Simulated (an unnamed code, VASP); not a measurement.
**One calculation of YN, two programs**

```
Y N
1.0
     0.00000    2.63372    2.63372
     2.63372    0.00000    2.63372
     2.63372    2.63372    0.00000
Y N
1 1
Direct
  0.00000 0.00000 0.00000
  0.25000 0.25000 0.25000
```

Alike in both runs: task single point; functional r2SCAN; k mesh 8 × 8 × 8; no spin polarisation.

|  | VASP | unnamed code |
| --- | --- | --- |
| version | VASP 6.6.1 | unnamed code |
| potentials or method | VASP PAW PBE potentials, release 64 (Y_sv, N) | plane waves, PAW |
| plane-wave cutoff (eV) | 660 | 500 |
| occupations | gaussian, width 0.01 eV | fixed |
| valence electrons in the cell | 16 | 16 |

```csv
,VASP,unnamed code,unnamed code less VASP
gap on the k mesh at the Fermi level (eV),2.52,2.51,-0.009
```

VASP's potentials were made for PBE, not for r2SCAN.

Cost of the runs:

|  | VASP | unnamed code |
| --- | --- | --- |
| wall time | not given | 9.2 s |
| run on | 1 core | 4 threads |
| processor | AMD EPYC 7R13 | Arm Neoverse V1 |
| launch command | `mpirun -np 1 vasp_std > vasp.out` | `dft run input.yaml --threads 4 --pin off --max-ram 3686MiB --backend cpu --events-out ev --progress --plain --runs-dir out` |

Each run was timed once on a shared host, so it is rough. A run may also have computed things that aren't shown. The unnamed code was a development build.
